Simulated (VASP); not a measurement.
Set up this calculation in VASP 6.6.1, as the native input.

| Item | Value |
| --- | --- |
| Task | single point |
| Functional | PBE |
| Dispersion | D3(BJ) |
| Potentials or basis | VASP PAW PBE potentials, release 64 (Si, N) |
| Cutoff | 520 eV |
| k mesh | 9 × 9 × 1 |
| Occupations | gaussian, width 0.05 eV |
| Spin | no spin polarisation |
| Dipole correction | yes |
| Further INCAR settings | ALGO = Normal; EDIFF = 1e-07; NBANDS = 27 |

The structure of Si3N lies in POSCAR:

```
Si3N
1.0
    3.8155170197      0.0000000000      0.0000000000
   -1.9077585099      3.3043346676      0.0000000000
    0.0000000000      0.0000000000     25.7913833664
Si N
6 2
Direct
    0.6666666667      0.3333333333      0.1550905565
    0.3333333333      0.6666666667      0.1859793801
    0.3333333333      0.6666666667      0.2774751471
    0.6666666667      0.3333333333      0.3070263804
    0.6666666667      0.3333333333      0.3997350368
    0.3333333333      0.6666666667      0.4261649408
    0.3333333333      0.6666666667      0.5696237056
    0.3333333333      0.6666666667      0.6122736087
```

One way to write it, as run:

INCAR

```
PREC = Accurate
ENCUT = 520
EDIFF = 1E-7
ISMEAR = 0
SIGMA = 0.05
LREAL = F
LASPH = T
NELM = 80
ALGO = Normal
ISIF = 2
LWAVE = F
LCHARG = T
LDIPOL = T
IDIPOL = 3
DIPOL = 0.5 0.5 0.367
GGA = PE
IVDW = 12
LELF = T
LVHAR = T
LVACPOTAV = T
NBANDS = 27
```

KPOINTS

```
regular mesh
0
Gamma
  9 9 1
```

Potentials or basis: VASP PAW PBE potentials, release 64 (Si, N).

Launch:

```console
$ cat potpaw_PBE.64/Si/POTCAR potpaw_PBE.64/N/POTCAR > POTCAR
$ mpirun -np 1 vasp_std > vasp.out
```

It gave:

The largest force is 2.129 eV/Å and the band gap on the k mesh is zero (bands 17 and 18 overlap by 0.08 eV). The dispersion energy per atom is -0.222 eV.

Caveat: the standard files for N, O and F lose accuracy on very short bonds.

It took 5.5 min on 1 thread of Intel(R) Xeon(R) 6975P-C (Granite Rapids), with other jobs on the host, peak memory 0.41 GiB.
